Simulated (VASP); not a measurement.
Crystal: NbP.

```
Nb P
1.0
     3.18161    0.00000    0.00000
     0.00000    3.18161    0.00000
     0.00000    0.00000    3.18161
Nb P
1 1
Direct
  0.00000 0.00000 0.00000
  0.50000 0.50000 0.50000
```

| Property | Result |
| --- | --- |
| Program | VASP 6.6.1 |
| Task | relaxation of cell and atoms |
| Functional | PBEsol |
| Potentials or basis | VASP PAW PBE potentials, release 64 (Nb_sv, P) |
| Cutoff | 500 eV |
| k mesh | 6 × 6 × 6 |
| Occupations | fermi-dirac, width 0.03 eV |
| Spin | no spin polarisation |

At the start: pressure -16.4 GPa; volume 16.10 Å³/atom.

Problem. How do energy, volume and symmetry change on relaxing?

Solution. Over 7 steps the energy falls by 83.5 meV/atom and the volume is 14.60 Å³/atom (-9.3 %); space group Pm-3m (No. 221, to 0.1 Å) before and after.

The path:
| step | energy change (eV) | largest force (eV/Å) | pressure (GPa) | volume (Å³) |
| --- | --- | --- | --- | --- |
| 1 | 0.0000 | 0.0000 | -16.38 | 32.21 |
| 2 | 0.2974 | 0.0000 | 41.63 | 25.13 |
| 3 | -0.1667 | 0.0000 | -0.78 | 29.31 |
| 4 | -0.1670 | 0.0000 | -0.14 | 29.22 |
| 5 | -0.1670 | 0.0000 | 0.27 | 29.16 |
| 6 | -0.1669 | 0.0000 | -0.35 | 29.25 |
| 7 | -0.1670 | 0.0000 | 0.00 | 29.20 |

Final structure:
```cif
data_structure
_symmetry_space_group_name_H-M 'P 1'
_symmetry_Int_Tables_number 1
_cell_length_a 3.0794
_cell_length_b 3.0794
_cell_length_c 3.0794
_cell_angle_alpha 90.000
_cell_angle_beta 90.000
_cell_angle_gamma 90.000
_cell_volume 29.20
loop_
_atom_site_label
_atom_site_type_symbol
_atom_site_fract_x
_atom_site_fract_y
_atom_site_fract_z
_atom_site_occupancy
Nb1 Nb 0.00000 0.00000 0.00000 1
P1 P 0.50000 0.50000 0.50000 1
```

Caveat: the PAW data sets were made with another functional, which shifts forces and pressure a little.

Cost: the PBEsol cell relaxation behind this (2 atoms in its input) took 48 s of wall time on one MPI rank of Intel Xeon 8481C. The command was `mpirun -np 1 vasp_std > vasp.out`. The host was shared with other jobs, which can slow a run.
